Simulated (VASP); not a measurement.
# HgTe (F-43m) in VASP: notebook

Aim: see how the results for HgTe move with the level of theory and the settings. Levels: PBEsol, r2SCAN+rVV10. Tasks: relaxation of cell and atoms, single point.

Everything below comes from runs of VASP 6.6.1. Logs are shortened: lines on timing, memory, paths and dates and some standing lists are left out, and cuts for length are marked.

## Step 1: The cell of the first run

It takes space group F-43m (No. 216, cubic). The conventional cell has a = 6.215 Å, b = 6.215 Å, c = 6.215 Å, α = 90.00°, β = 90.00°, γ = 90.00°. Within 3.5 Å of Hg (site symmetry -43m) lie 4 Te at 2.69 Å. Te (site symmetry -43m) has 4 Hg at 2.69 Å within 3.5 Å.

## Step 2: Relaxation of cell and atoms, PBEsol

Contents of INCAR:

```
SYSTEM = HgTe
ALGO     = Normal         ! electronic algorithm
EDIFF    = 1E-7           ! SCF threshold, eV
EDIFFG   = -0.01          ! ionic threshold
ENCUT    = 500            ! plane-wave cutoff, eV
GGA      = PS             ! functional
GGA_COMPAT= .False.      
IBRION   = 2              ! ionic algorithm
ISIF     = 3              ! what is computed and relaxed
ISMEAR   = -1             ! smearing method
LASPH    = .True.         ! aspherical terms in the spheres
LCHARG   = .False.        ! write CHGCAR
LREAL    = .False.        ! projectors in reciprocal space
LWAVE    = .False.        ! write WAVECAR
NELM     = 120            ! most SCF steps
NELMIN   = 4            
NSW      = 100            ! ionic steps
PREC     = Accurate       ! precision mode
SIGMA    = 0.03           ! smearing width, eV
```

Contents of KPOINTS:

```
k-points
0
Gamma
  6 6 6
  0 0 0
```

Contents of POSCAR:

```
HgTe
1.0
    0.0000000000      3.1072991488      3.1072991488
    3.1072991488      0.0000000000      3.1072991488
    3.1072991488      3.1072991488      0.0000000000
Hg Te
1 1
Direct
    0.0000000000      0.0000000000      0.0000000000
    0.2500000000      0.2500000000      0.2500000000
```

Potentials or basis: VASP PAW PBE potentials, release 64 (Hg, Te).

The run is started by

```bash
$ cat potpaw_PBE.64/Hg/POTCAR potpaw_PBE.64/Te/POTCAR > POTCAR
$ mpirun -np 1 vasp_std > vasp.out
```

OUTCAR:

```text
SYSTEM = HgTe
   EDIFF = 1E-7
   EDIFFG = -0.01
   ENCUT = 500
   GGA = PS
   IBRION = 2
   ISIF = 3
   ISMEAR = -1
   LASPH = .True.
   LREAL = .False.
   NELM = 120
   NELMIN = 4
   NSW = 100
   PREC = Accurate

 ion  position               nearest neighbor table
   1  0.000  0.000  0.000-   2 2.69   2 2.69   2 2.69   2 2.69
   2  0.250  0.250  0.250-   1 2.69   1 2.69   1 2.69   1 2.69

  LATTYP: Found a face centered cubic cell.
 ALAT       =     6.2145982976

  Lattice vectors:

 A1 = (   0.0000000000,   3.1072991488,   3.1072991488)
 A2 = (   3.1072991488,   0.0000000000,   3.1072991488)
 A3 = (   3.1072991488,   3.1072991488,   0.0000000000)

Analysis of symmetry for initial positions (statically):
=====================================================================
 Subroutine PRICEL returns:
 Original cell was already a primitive cell.

 Routine SETGRP: Setting up the symmetry group for a
 face centered cubic supercell.

 Subroutine GETGRP returns: Found 24 space group operations
 (whereof 24 operations were pure point group operations)
 out of a pool of 48 trial point group operations.

The static configuration has the point symmetry T_d .

Analysis of symmetry for dynamics (positions and initial velocities):
=====================================================================
 Subroutine PRICEL returns:
 Original cell was already a primitive cell.

 Routine SETGRP: Setting up the symmetry group for a
 face centered cubic supercell.

 Subroutine GETGRP returns: Found 24 space group operations
 (whereof 24 operations were pure point group operations)
 out of a pool of 48 trial point group operations.

The dynamic configuration has the point symmetry T_d .

 Subroutine INISYM returns: Found 24 space group operations
 (whereof 24 operations are pure point group operations),
 and found     1 'primitive' translations

----------------------------------------------------------------------------------------

                                     Primitive cell

  volume of cell :      60.0039

  direct lattice vectors                    reciprocal lattice vectors
     0.000000000  3.107299149  3.107299149    -0.160911446  0.160911446  0.160911446
     3.107299149  0.000000000  3.107299149     0.160911446 -0.160911446  0.160911446
     3.107299149  3.107299149  0.000000000     0.160911446  0.160911446 -0.160911446

  length of vectors
     4.394384599  4.394384599  4.394384599     0.278706800  0.278706800  0.278706800

  position of ions in fractional coordinates (direct lattice)
     0.000000000  0.000000000  0.000000000
     0.250000000  0.250000000  0.250000000

  ion indices of the primitive-cell ions
   primitive index   ion index
                 1           1
                 2           2

----------------------------------------------------------------------------------------

 KPOINTS: k-points

Automatic generation of k-mesh.
 Grid dimensions read from file:
 generate k-points for:    6    6    6

 Generating k-lattice:

  Cartesian coordinates                     Fractional coordinates (reciprocal lattice)
    -0.026818574  0.026818574  0.026818574     0.166666667  0.000000000  0.000000000
     0.026818574 -0.026818574  0.026818574     0.000000000  0.166666667  0.000000000
     0.026818574  0.026818574 -0.026818574     0.000000000  0.000000000  0.166666667

  Length of vectors
     0.046451133  0.046451133  0.046451133

  Shift w.r.t. Gamma in fractional coordinates (k-lattice)
     0.000000000  0.000000000  0.000000000

 Subroutine IBZKPT returns following result:
 ===========================================

 Found     16 irreducible k-points:

 Following reciprocal coordinates:
            Coordinates               Weight
  0.000000  0.000000  0.000000      1.000000
  0.166667  0.000000  0.000000      8.000000
  0.333333  0.000000  0.000000      8.000000
  0.500000  0.000000  0.000000      4.000000
  0.166667  0.166667  0.000000      6.000000
  0.333333  0.166667  0.000000     24.000000
[... 8 lines left out ...]
 -0.333333  0.333333  0.166667     24.000000
 -0.333333  0.500000  0.166667     12.000000
   k-points           NKPTS =     16   k-points in BZ     NKDIM =     16   number of bands    NBANDS=     13
   number of dos      NEDOS =    301   number of ions     NIONS =      2
   total plane-waves  NPLWV =  32768
   dimension x,y,z NGX =    32 NGY =   32 NGZ =   32
   dimension x,y,z NGXF=    64 NGYF=   64 NGZF=   64
   ions per type =               1   1
   NGX,Y,Z   is equivalent  to a cutoff of  12.11, 12.11, 12.11 a.u.
   NGXF,Y,Z  is equivalent  to a cutoff of  24.21, 24.21, 24.21 a.u.
 SYSTEM =  HgTe
   PREC   = accura    normal or accurate (medium, high low for compatibility)
   ISTART =      0    job   : 0-new  1-cont  2-samecut
   ICHARG =      2    charge: 1-file 2-atom 10-const
   ISPIN  =      1    spin polarized calculation?
   LNONCOLLINEAR =      F non collinear calculations
   LSORBIT =      F    spin-orbit coupling
   LASPH  =      T    aspherical Exc in radial PAW
   ENCUT  =  500.0 eV  36.75 Ry    6.06 a.u.   8.01  8.01  8.01*2*pi/ulx,y,z
   NELM   =    120;   NELMIN=  4; NELMDL= -5     # of ELM steps
   EDIFF  = 0.1E-06   stopping-criterion for ELM
   LREAL  =      F    real-space projection
   EDIFFG = -.1E-01   stopping-criterion for IOM
   NSW    =    100    number of steps for IOM
   IBRION =      2    ionic relax: 0-MD 1-quasi-New 2-CG
   NFREE  =      1    steps in history (QN), initial steepest desc. (CG)
   ISIF   =      3    stress and relaxation
   ISYM   =      2    0-nonsym 1-usesym 2-fastsym
   POTIM  = 0.5000    time-step for ionic-motion
   TEBEG  =    0.0;   TEEND  =   0.0 temperature during run
   PSTRESS=    0.0 pullay stress
   NELECT =      18.0000    total number of electrons
   NUPDOWN=      -1.0000    fix difference up-down
   EMIN   =  10.00;   EMAX   =-10.00  energy-range for DOS
   EFERMI =   0.00;   METHOD = LEGACY
   ISMEAR =    -1;   SIGMA  =   0.03  broadening in eV -4-tet -1-fermi 0-gaus
   EFERMI_NEDOS =   21; number of points for ismear=-14 and -15
   IALGO  =     38    algorithm
   IMIX   =      4    mixing-type and parameters
     AMIX     =   0.40;   BMIX     =  1.00
     AMIX_MAG =   1.60;   BMIX_MAG =  1.00
  volume/ion in A,a.u.               =      30.00       202.46
  Fermi-wavevector in a.u.,A,eV,Ry     =   1.095904  2.070959 16.340680  1.201006
  Thomas-Fermi vector in A             =   2.232236
   LORBIT       =      0    0 simple, 1 ext, 2 COOP (PROOUT), +10 PAW based schemes
   GGA     = PS    functional components
   LHFCALC =     F    Hartree Fock is set to
   AEXX    =    0.0000 exact exchange contribution
   IVDW    =     0    specifies the selected vdW correction
   LEPSILON=     F    determine dielectric tensor
   LRPA    =     F    only Hartree local field effects (RPA)
 conjugate gradient relaxation of ions
 non-spin polarized calculation
  energy-cutoff  :      500.00
  volume of cell :       60.00
 maximum number of plane-waves:      1536
   NGX = 17   NGY = 17   NGZ = 17

--------------------------------------- Ionic step        1  -------------------------------------------

 number of electron      17.9999997 magnetization

 Free energy of the ion-electron system (eV)
  ---------------------------------------------------
  ext. energy  EPLUGINS =         0.00000000
  ---------------------------------------------------
  free energy    TOTEN  =        -4.14570460 eV

  energy without entropy =       -4.14517408  energy(sigma->0) =       -4.14543934

------------------------ aborting loop because EDIFF is reached ----------------------------------------

  FORCE on cell =-STRESS in cart. coord.  units (eV):
  Direction    XX          YY          ZZ          XY          YZ          ZX
  --------------------------------------------------------------------------------------
  -------------------------------------------------------------------------------------
  Total        3.2630860      3.2630860      3.2630860     -0.0000000      0.0000000      0.0000000
  in kB       87.1284344     87.1284344     87.1284344     -0.0000000      0.0000000      0.0000000
  external PRESSURE =      87.1284344 kB  Pullay stress =       0.0000000 kB

 VOLUME and BASIS-vectors are now :
 -----------------------------------------------------------------------------
  energy-cutoff  :      500.00
  volume of cell :       60.00
      direct lattice vectors                 reciprocal lattice vectors
     0.000000000  3.107299149  3.107299149    -0.160911446  0.160911446  0.160911446
     3.107299149  0.000000000  3.107299149     0.160911446 -0.160911446  0.160911446
     3.107299149  3.107299149  0.000000000     0.160911446  0.160911446 -0.160911446
[... 37 lines left out ...]
 POSITION                                       TOTAL-FORCE (eV/Angst)
 -----------------------------------------------------------------------------------
      3.35187      3.35187      6.70375         0.000000      0.000000     -0.000000
      1.67594      1.67594      1.67594        -0.000000     -0.000000      0.000000
 -----------------------------------------------------------------------------------
    total drift:                                0.000000      0.000000      0.000000

  FREE ENERGIE OF THE ION-ELECTRON SYSTEM (eV)
  ---------------------------------------------------
  free  energy   TOTEN  =        -4.3059580044 eV

  energy  without entropy=       -4.3054183484  energy(sigma->0) =       -4.30568818

--------------------------------------- Ionic step        3  -------------------------------------------

 number of electron      17.9999993 magnetization

 Free energy of the ion-electron system (eV)
  ---------------------------------------------------
  ext. energy  EPLUGINS =         0.00000000
  ---------------------------------------------------
  free energy    TOTEN  =        -4.36341961 eV

  energy without entropy =       -4.36288698  energy(sigma->0) =       -4.36315330

 E-fermi :   2.7146     XC(G=0):  -8.8193

 val. band max:        2.6937757985   @ k =   0.0000   0.0000   0.0000
 cond. band min:       3.3274910037   @ k =   0.5000   0.0000   0.0000
 fundamental gap:      0.6337152051
 Fermi energy:         2.7146049941

 k-point     1 :       0.0000    0.0000    0.0000
  band No.  band energies     occupation
      1      -9.1494      2.00000
      2      -4.5106      2.00000
      3      -4.5106      2.00000
      4      -4.5106      2.00000
      5      -4.0060      2.00000
      6      -4.0060      2.00000
      7       1.8269      2.00000
      8       2.6938      1.33385
      9       2.6938      1.33385
     10       2.6938      1.33385
     11       6.9155      0.00000
     12       6.9155      0.00000
     13       6.9155      0.00000

 k-point     2 :       0.1667    0.0000    0.0000
  band No.  band energies     occupation
      1      -9.0221      2.00000
      2      -4.4762      2.00000
      3      -4.4762      2.00000
      4      -4.4561      2.00000
      5      -4.0087      2.00000
      6      -4.0087      2.00000
      7       0.3164      2.00000
      8       2.4164      1.99990
      9       2.4164      1.99990
     10       3.4261      0.00000
     11       6.9138      0.00000
[... 246 lines left out ...]
 POSITION                                       TOTAL-FORCE (eV/Angst)
 -----------------------------------------------------------------------------------
      0.00000      0.00000      0.00000         0.000000      0.000000      0.000000
      1.62969      1.62969      1.62969        -0.000000     -0.000000     -0.000000
 -----------------------------------------------------------------------------------
    total drift:                               -0.000000     -0.000000     -0.000000

  FREE ENERGIE OF THE ION-ELECTRON SYSTEM (eV)
  ---------------------------------------------------
  free  energy   TOTEN  =        -4.3634196146 eV

  energy  without entropy=       -4.3628869806  energy(sigma->0) =       -4.36315330

 reached required accuracy - stopping structural energy minimisation
```

Run time: 29 s. Hardware: 1 thread of Intel Xeon 8481C, shared host; peak memory 0.19 GiB.

Results:

| Quantity | Value |
| --- | --- |
| Free energy | -4.3634 eV |
| Relaxed volume | 34.63 Å³/atom |
| Relaxed cell | a = 4.609 Å, b = 4.609 Å, c = 4.609 Å, α = 60.00°, β = 60.00°, γ = 60.00° |
| Space group after relaxing (to 0.1 Å) | F-43m (No. 216) |
| Energy gained by relaxing | 108.9 meV/atom |
| Ionic steps | 3 |
| Pressure after relaxing | 0.0 GPa |
| Band gap on the k mesh | zero (filled and empty bands touch) |

Step by step:
```csv
step,energy change (eV),largest force (eV/Å),pressure (GPa),volume (Å³)
1,0.0000,0.0000,8.71,60.00
2,-0.1603,0.0000,-2.81,75.32
3,-0.2177,0.0000,0.02,69.25
```

Final structure:
```cif
data_structure
_symmetry_space_group_name_H-M 'P 1'
_symmetry_Int_Tables_number 1
_cell_length_a 4.6095
_cell_length_b 4.6095
_cell_length_c 4.6095
_cell_angle_alpha 60.000
_cell_angle_beta 60.000
_cell_angle_gamma 60.000
_cell_volume 69.25
loop_
_atom_site_label
_atom_site_type_symbol
_atom_site_fract_x
_atom_site_fract_y
_atom_site_fract_z
_atom_site_occupancy
Hg1 Hg 0.00000 0.00000 0.00000 1
Te1 Te 0.25000 0.25000 0.25000 1
```

Caveat: the volume moved by over 15 % at a fixed basis, so the end points are rough; semilocal functionals underestimate gaps, and a narrow one can read as zero; the PAW data sets were made with another functional, which shifts forces and pressure a little; spin-orbit coupling is left out, which moves the levels of the heavy elements.

## Step 3: Single point, r2SCAN+rVV10

This run uses another cell than the first one, of 34.79 Å³/atom.

Contents of POSCAR:

```
HgTe
1.0
    0.0000000000      3.2646069228      3.2646069228
    3.2646069228      0.0000000000      3.2646069228
    3.2646069228      3.2646069228      0.0000000000
Hg Te
1 1
Direct
    0.0000000000      0.0000000000      0.0000000000
    0.2500000000      0.2500000000      0.2500000000
```

Contents of INCAR.step1:

```
SYSTEM = HgTe
PREC = Accurate ; ENCUT = 550
ISMEAR = -1 ; SIGMA = 0.03
LREAL = .FALSE. ; LASPH = .TRUE.
NELM = 120 ; NBANDS = 16
GGA = PE ; ALGO = Normal
EDIFF = 1E-5 ; LWAVE = .TRUE.
LCHARG = .FALSE. ; GGA_COMPAT = .FALSE.
```

Contents of INCAR.step2:

```
SYSTEM = HgTe
PREC = Accurate ; ENCUT = 550
EDIFF = 1E-6 ; ISMEAR = -1
SIGMA = 0.03 ; LREAL = .FALSE.
LASPH = .TRUE. ; NELM = 120
ALGO = Normal ; ISIF = 2
LWAVE = .FALSE. ; LCHARG = .FALSE.
METAGGA = R2SCAN ; LMIXTAU = .TRUE.
LUSE_VDW = .TRUE. ; IVDW_NL = 2
BPARAM = 11.95 ; CPARAM = 0.0093
NBANDS = 16 ; ISTART = 1
GGA_COMPAT = .FALSE.
```

Contents of KPOINTS:

```
regular mesh
0
G
  8 8 8
  0 0 0
```

Potentials or basis: VASP PAW PBE potentials, release 64 (Hg, Te).

The run is started by

```bash
$ cat potpaw_PBE.64/Hg/POTCAR potpaw_PBE.64/Te/POTCAR > POTCAR
$ cp INCAR.step1 INCAR
$ mpirun -np 1 vasp_std > vasp.out
$ cp INCAR.step2 INCAR
$ mpirun -np 1 vasp_std > vasp.out
```

OUTCAR:

```text
SYSTEM = HgTe
   PREC = Accurate
   ENCUT = 550
   EDIFF = 1E-6
   ISMEAR = -1
   LREAL = .FALSE.
   LASPH = .TRUE.
   NELM = 120
   ISIF = 2
   METAGGA = R2SCAN
   IVDW_NL = 2
   BPARAM = 11.95
   ISTART = 1

 ion  position               nearest neighbor table
   1  0.000  0.000  0.000-   2 2.83   2 2.83   2 2.83   2 2.83
   2  0.250  0.250  0.250-   1 2.83   1 2.83   1 2.83   1 2.83

  LATTYP: Found a face centered cubic cell.
 ALAT       =     6.5292138456

  Lattice vectors:

[... 641 lines left out ...]

 [... further k-points ...]

------------------------ aborting loop because EDIFF is reached ----------------------------------------

  FORCE on cell =-STRESS in cart. coord.  units (eV):
  Direction    XX          YY          ZZ          XY          YZ          ZX
  --------------------------------------------------------------------------------------
  -------------------------------------------------------------------------------------
  Total        0.0960582      0.0960582      0.0960582      0.0000000      0.0000000     -0.0000000
  in kB        2.2116796      2.2116796      2.2116796      0.0000000      0.0000000     -0.0000000
  external PRESSURE =       2.2116796 kB  Pullay stress =       0.0000000 kB

 VOLUME and BASIS-vectors are now :
 -----------------------------------------------------------------------------
  energy-cutoff  :      550.00
  volume of cell :       69.59
      direct lattice vectors                 reciprocal lattice vectors
     0.000000000  3.264606923  3.264606923    -0.153157796  0.153157796  0.153157796
     3.264606923  0.000000000  3.264606923     0.153157796 -0.153157796  0.153157796
     3.264606923  3.264606923  0.000000000     0.153157796  0.153157796 -0.153157796

 POSITION                                       TOTAL-FORCE (eV/Angst)
 -----------------------------------------------------------------------------------
      0.00000      0.00000      0.00000        -0.000000     -0.000000     -0.000000
      1.63230      1.63230      1.63230         0.000000      0.000000      0.000000
 -----------------------------------------------------------------------------------
    total drift:                               -0.000000     -0.000000     -0.000000

  FREE ENERGIE OF THE ION-ELECTRON SYSTEM (eV)
  ---------------------------------------------------
  free  energy   TOTEN  =       -74.6266206077 eV

  energy  without entropy=      -74.6263736206  energy(sigma->0) =      -74.62649711
```

Run time: 3.5 min. Hardware: 1 thread of Intel Xeon (Emerald Rapids), shared host; peak memory 0.4 GiB.

Results:

- Free energy: -74.6266 eV
- Pressure: 0.2 GPa
- Band gap on the k mesh: zero (filled and empty bands touch)

Caveat: semilocal functionals underestimate gaps, and a narrow one can read as zero; the PAW data sets were made with another functional, which shifts forces and pressure a little; spin-orbit coupling is left out, which moves the levels of the heavy elements.

The gap in the log of VASP goes by the Fermi energy; the results here count the filled bands.